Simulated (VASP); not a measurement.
# Al (P-1) in VASP: single point with PBEsol

Aim: the single point of Al with PBEsol.

Everything below comes from runs of VASP 6.6.1. Logs are shortened: lines on timing, memory, paths and dates and some standing lists are left out, and cuts for length are marked.

**1. The cell of the first run**

The typed cell holds 2 atoms: a = 3.213 Å, b = 3.213 Å, c = 3.213 Å, α = 90.00°, β = 90.00°, γ = 90.00°.

**2. Single point, PBEsol**

Contents of INCAR:

```
SYSTEM = Al
PREC = Accurate
ENCUT = 500
EDIFF = 1E-6
ISMEAR = 0
SIGMA = 0.15
LREAL = .FALSE.
LASPH = .TRUE.
NELM = 120
ALGO = Normal
ISIF = 2
LWAVE = .FALSE.
LCHARG = .FALSE.
GGA = PS
NBANDS = 10
GGA_COMPAT = .FALSE.
```

Contents of KPOINTS:

```
regular mesh
0
G
  10 10 10
  0 0 0
```

Contents of POSCAR:

```
Al
1.0
    0.0000000000     -3.2128780077      0.0000000000
   -3.2128780077      0.0000000000      0.0000000000
    0.0000000000      0.0000000000     -3.2128780077
Al
2
Direct
    0.3671653262      0.4722553433      0.6371866472
    0.1328346738      0.0277446567     -0.1371866472
```

Potentials or basis: VASP PAW PBE potentials, release 64 (Al).

Run with:

```console
cat potpaw_PBE.64/Al/POTCAR > POTCAR
mpirun -np 1 vasp_std > vasp.out
```

OUTCAR:

```text
SYSTEM = Al
   PREC = Accurate
   ENCUT = 500
   EDIFF = 1E-6
   ISMEAR = 0
   LREAL = .FALSE.
   LASPH = .TRUE.
   NELM = 120
   ISIF = 2
   GGA = PS

 ion  position               nearest neighbor table
   1  0.367  0.472  0.637-   2 1.77   2 2.07   2 2.94   2 2.97   2 3.12   2 3.15
   2  0.133  0.028  0.863-   1 1.77   1 2.07   1 2.94   1 2.97   1 3.12   1 3.15

  LATTYP: Found a simple cubic cell.
 ALAT       =     3.2128780077

  Lattice vectors:

 A1 = (   0.0000000000,  -3.2128780077,   0.0000000000)
 A2 = (  -3.2128780077,   0.0000000000,   0.0000000000)
 A3 = (   0.0000000000,   0.0000000000,  -3.2128780077)

Analysis of symmetry for initial positions (statically):
=====================================================================
 Subroutine PRICEL returns:
 Original cell was already a primitive cell.

 Routine SETGRP: Setting up the symmetry group for a
 simple cubic supercell.

 Subroutine GETGRP returns: Found  2 space group operations
 (whereof  1 operations were pure point group operations)
 out of a pool of 48 trial point group operations.

The static configuration has the point symmetry C_1 .
 The point group associated with its full space group is S_2 .

Analysis of symmetry for dynamics (positions and initial velocities):
=====================================================================
 Subroutine PRICEL returns:
 Original cell was already a primitive cell.

 Routine SETGRP: Setting up the symmetry group for a
 simple cubic supercell.

 Subroutine GETGRP returns: Found  2 space group operations
 (whereof  1 operations were pure point group operations)
 out of a pool of 48 trial point group operations.

The dynamic configuration has the point symmetry C_1 .
 The point group associated with its full space group is S_2 .

 Subroutine INISYM returns: Found  2 space group operations
 (whereof  1 operations are pure point group operations),
 and found     1 'primitive' translations

----------------------------------------------------------------------------------------

                                     Primitive cell

  volume of cell :      33.1652

  direct lattice vectors                    reciprocal lattice vectors
     0.000000000 -3.212878008  0.000000000     0.000000000 -0.311247423  0.000000000
    -3.212878008  0.000000000  0.000000000    -0.311247423  0.000000000  0.000000000
     0.000000000  0.000000000 -3.212878008     0.000000000  0.000000000 -0.311247423

  length of vectors
     3.212878008  3.212878008  3.212878008     0.311247423  0.311247423  0.311247423

  position of ions in fractional coordinates (direct lattice)
     0.367165326  0.472255343  0.637186647
     0.132834674  0.027744657  0.862813353

  ion indices of the primitive-cell ions
   primitive index   ion index
                 1           1
                 2           2

----------------------------------------------------------------------------------------

 KPOINTS: regular mesh

Automatic generation of k-mesh.
 Grid dimensions read from file:
 generate k-points for:   10   10   10

 Generating k-lattice:

  Cartesian coordinates                     Fractional coordinates (reciprocal lattice)
     0.000000000 -0.031124742  0.000000000     0.100000000  0.000000000  0.000000000
    -0.031124742  0.000000000  0.000000000     0.000000000  0.100000000  0.000000000
     0.000000000  0.000000000 -0.031124742     0.000000000  0.000000000  0.100000000

  Length of vectors
     0.031124742  0.031124742  0.031124742

  Shift w.r.t. Gamma in fractional coordinates (k-lattice)
     0.000000000  0.000000000  0.000000000

 Subroutine IBZKPT returns following result:
 ===========================================

 Found    504 irreducible k-points:

 Following reciprocal coordinates:
            Coordinates               Weight
  0.000000  0.000000  0.000000      1.000000
  0.100000  0.000000  0.000000      2.000000
  0.000000  0.100000  0.000000      2.000000
  0.000000  0.000000  0.100000      2.000000
  0.200000  0.000000  0.000000      2.000000
  0.000000  0.200000  0.000000      2.000000
[... 16 lines left out ...]
  0.200000  0.100000  0.000000      2.000000
  0.000000  0.200000  0.100000      2.000000
 [... further k-points ...]
   k-points           NKPTS =    504   k-points in BZ     NKDIM =    504   number of bands    NBANDS=     10
   number of dos      NEDOS =    301   number of ions     NIONS =      2
   total plane-waves  NPLWV =  13824
   dimension x,y,z NGX =    24 NGY =   24 NGZ =   24
   dimension x,y,z NGXF=    48 NGYF=   48 NGZF=   48
   ions per type =               2
   NGX,Y,Z   is equivalent  to a cutoff of  12.42, 12.42, 12.42 a.u.
   NGXF,Y,Z  is equivalent  to a cutoff of  24.84, 24.84, 24.84 a.u.
 SYSTEM =  Al
   PREC   = accura    normal or accurate (medium, high low for compatibility)
   ISTART =      0    job   : 0-new  1-cont  2-samecut
   ICHARG =      2    charge: 1-file 2-atom 10-const
   ISPIN  =      1    spin polarized calculation?
   LNONCOLLINEAR =      F non collinear calculations
   LSORBIT =      F    spin-orbit coupling
   LASPH  =      T    aspherical Exc in radial PAW
   ENCUT  =  500.0 eV  36.75 Ry    6.06 a.u.   5.86  5.86  5.86*2*pi/ulx,y,z
   NELM   =    120;   NELMIN=  2; NELMDL= -5     # of ELM steps
   EDIFF  = 0.1E-05   stopping-criterion for ELM
   LREAL  =      F    real-space projection
   EDIFFG = 0.1E-04   stopping-criterion for IOM
   NSW    =      0    number of steps for IOM
   IBRION =     -1    ionic relax: 0-MD 1-quasi-New 2-CG
   NFREE  =      0    steps in history (QN), initial steepest desc. (CG)
   ISIF   =      2    stress and relaxation
   ISYM   =      2    0-nonsym 1-usesym 2-fastsym
   POTIM  = 0.5000    time-step for ionic-motion
   TEBEG  =    0.0;   TEEND  =   0.0 temperature during run
   PSTRESS=    0.0 pullay stress
   NELECT =       6.0000    total number of electrons
   NUPDOWN=      -1.0000    fix difference up-down
   EMIN   =  10.00;   EMAX   =-10.00  energy-range for DOS
   EFERMI =   0.00;   METHOD = LEGACY
   ISMEAR =     0;   SIGMA  =   0.15  broadening in eV -4-tet -1-fermi 0-gaus
   EFERMI_NEDOS =   21; number of points for ismear=-14 and -15
   IALGO  =     38    algorithm
   IMIX   =      4    mixing-type and parameters
     AMIX     =   0.40;   BMIX     =  1.00
     AMIX_MAG =   1.60;   BMIX_MAG =  1.00
  volume/ion in A,a.u.               =      16.58       111.90
  Fermi-wavevector in a.u.,A,eV,Ry     =   0.925901  1.749698 11.664164  0.857292
  Thomas-Fermi vector in A             =   2.051805
   LORBIT       =      0    0 simple, 1 ext, 2 COOP (PROOUT), +10 PAW based schemes
   GGA     = PS    functional components
   LHFCALC =     F    Hartree Fock is set to
   AEXX    =    0.0000 exact exchange contribution
   IVDW    =     0    specifies the selected vdW correction
   LEPSILON=     F    determine dielectric tensor
   LRPA    =     F    only Hartree local field effects (RPA)
 non-spin polarized calculation
 Gauss-broadening in eV      SIGMA  =   0.15
  energy-cutoff  :      500.00
  volume of cell :       33.17
 maximum number of plane-waves:       862
   NGX = 11   NGY = 11   NGZ = 11

 number of electron       6.0000000 magnetization

 Free energy of the ion-electron system (eV)
  ---------------------------------------------------
  ext. energy  EPLUGINS =         0.00000000
  ---------------------------------------------------
  free energy    TOTEN  =        -1.64805314 eV

  energy without entropy =       -1.63892838  energy(sigma->0) =       -1.64349076

 E-fermi :   7.4913     XC(G=0): -10.0253

 val. band max:        7.4860936607   @ k =   0.2000  -0.1000   0.0000
 cond. band min:       7.4941260229   @ k =  -0.2000   0.1000   0.1000
 fundamental gap:      0.0080323622
 Fermi energy:         7.4912759732

 k-point     1 :       0.0000    0.0000    0.0000
  band No.  band energies     occupation
      1      -3.5853      2.00000
      2       8.4820      0.00000
      3       9.3356      0.00000
      4       9.5077      0.00000
      5      10.2335      0.00000
      6      10.5314      0.00000
      7      12.2057      0.00000
      8      20.8053      0.00000
      9      20.9738      0.00000
     10      21.3368      0.00000

 k-point     2 :       0.1000    0.0000    0.0000
  band No.  band energies     occupation
      1      -3.4525      2.00000
      2       7.5743      0.43390
      3       8.5810      0.00000
      4       9.5112      0.00000
      5      10.5288      0.00000
      6      11.5791      0.00000
      7      13.1216      0.00000
      8      19.1638      0.00000
      9      20.8977      0.00000
     10      21.0914      0.00000

 k-point     3 :       0.0000    0.1000    0.0000
  band No.  band energies     occupation
      1      -3.4432      2.00000
      2       6.9785      2.00000
      3       9.6290      0.00000
      4      10.1294      0.00000
      5      10.3633      0.00000
      6      10.6389      0.00000
      7      13.0955      0.00000
      8      19.5395      0.00000
      9      20.3453      0.00000
     10      20.7141      0.00000

 k-point     4 :       0.0000    0.0000    0.1000
  band No.  band energies     occupation
      1      -3.4530      2.00000
      2       7.5948      0.32924
      3       8.5809      0.00000
      4       9.5027      0.00000
      5      10.4586      0.00000
      6      11.6404      0.00000
      7      13.1195      0.00000
      8      19.1831      0.00000
      9      20.9585      0.00000
     10      21.1638      0.00000

 k-point     5 :       0.2000    0.0000    0.0000
  band No.  band energies     occupation
      1      -3.0599      2.00000
      2       5.4627      2.00000
      3       8.8597      0.00000
      4       9.8104      0.00000
      5      10.8479      0.00000
      6      12.1541      0.00000
      7      15.4360      0.00000
      8      17.2997      0.00000
      9      18.9906      0.00000
     10      19.7672      0.00000

 k-point     6 :       0.0000    0.2000    0.0000
  band No.  band energies     occupation
      1      -3.0186      2.00000
      2       4.9964      2.00000
      3       9.9912      0.00000
      4      10.7377      0.00000
      5      10.7512      0.00000
      6      10.9528      0.00000
      7      14.7973      0.00000
      8      17.6147      0.00000
      9      18.8816      0.00000
     10      18.9660      0.00000
[... 183 lines left out ...]
 k-point    21 :      -0.1000    0.0000    0.1000
  band No.  band energies     occupation
      1      -3.3205      2.00000
      2       7.5205      0.78277
      3       7.9126      0.00007
      4       8.6805      0.00000
      5      11.2751      0.00000
      6      12.7094      0.00000
      7      13.2814      0.00000
      8      19.1904      0.00000
      9      19.3969      0.00000
     10      19.4976      0.00000

 k-point    22 :       0.0000   -0.1000    0.1000
  band No.  band energies     occupation
      1      -3.3108      2.00000
      2       6.9835      2.00000
      3       7.9241      0.00004
      4      10.0285      0.00000
      5      10.5866      0.00000
      6      12.4398      0.00000
      7      13.3995      0.00000
      8      18.2087      0.00000
      9      20.2622      0.00000
     10      20.6865      0.00000

 k-point    23 :       0.2000    0.1000    0.0000
  band No.  band energies     occupation
      1      -2.9179      2.00000
      2       5.5571      2.00000
      3       7.5244      0.75515
      4      10.3099      0.00000
      5      10.9733      0.00000
      6      13.0748      0.00000
      7      15.2763      0.00000
      8      16.6151      0.00000
      9      19.1466      0.00000
     10      20.0500      0.00000

 k-point    24 :       0.0000    0.2000    0.1000
  band No.  band energies     occupation
      1      -2.8877      2.00000
      2       5.1095      2.00000
      3       8.1879      0.00000
      4      10.5227      0.00000
      5      10.9171      0.00000
      6      13.1388      0.00000
      7      14.8145      0.00000
      8      16.5165      0.00000
      9      18.5001      0.00000
     10      19.2815      0.00000

 [... further k-points ...]

------------------------ aborting loop because EDIFF is reached ----------------------------------------

  FORCE on cell =-STRESS in cart. coord.  units (eV):
  Direction    XX          YY          ZZ          XY          YZ          ZX
  --------------------------------------------------------------------------------------
  -------------------------------------------------------------------------------------
  Total       27.3348272      4.9688637      4.3853115      5.9847218     -7.2965489     -5.7935442
  in kB     1320.5176441    240.0407432    211.8499301    289.1158101   -352.4888399   -279.8802136
  external PRESSURE =     590.8027725 kB  Pullay stress =       0.0000000 kB

 VOLUME and BASIS-vectors are now :
 -----------------------------------------------------------------------------
  energy-cutoff  :      500.00
  volume of cell :       33.17
      direct lattice vectors                 reciprocal lattice vectors
     0.000000000 -3.212878008  0.000000000     0.000000000 -0.311247423  0.000000000
    -3.212878008  0.000000000  0.000000000    -0.311247423  0.000000000  0.000000000
     0.000000000  0.000000000 -3.212878008     0.000000000  0.000000000 -0.311247423

 POSITION                                       TOTAL-FORCE (eV/Angst)
 -----------------------------------------------------------------------------------
     -1.51730     -1.17966     -2.04720        -7.902802     -9.726217      9.416437
     -0.08914     -0.42678     -2.77211         7.902802      9.726217     -9.416437
 -----------------------------------------------------------------------------------
    total drift:                                0.000000      0.000000      0.000000

  FREE ENERGIE OF THE ION-ELECTRON SYSTEM (eV)
  ---------------------------------------------------
  free  energy   TOTEN  =        -1.6480531382 eV

  energy  without entropy=       -1.6389283813  energy(sigma->0) =       -1.64349076
```

Wall time 47 s (1 thread of Intel Xeon (Emerald Rapids), shared host); peak memory 0.23 GiB.

What came out:

* Free energy: -1.6481 eV
* Pressure: 59.1 GPa
* Largest force: 15.676 eV/Å
* Band gap on the k mesh: zero (bands 3 and 4 overlap by 6.84 eV)

Forces in eV/Å, atoms in the order of the input:
```
Al  -7.903 -9.726  9.416
Al   7.903  9.726 -9.416
```

Caveat: the stress differs along the axes, from 21 to 132 GPa; the PAW data sets were made with another functional, which shifts forces and pressure a little.
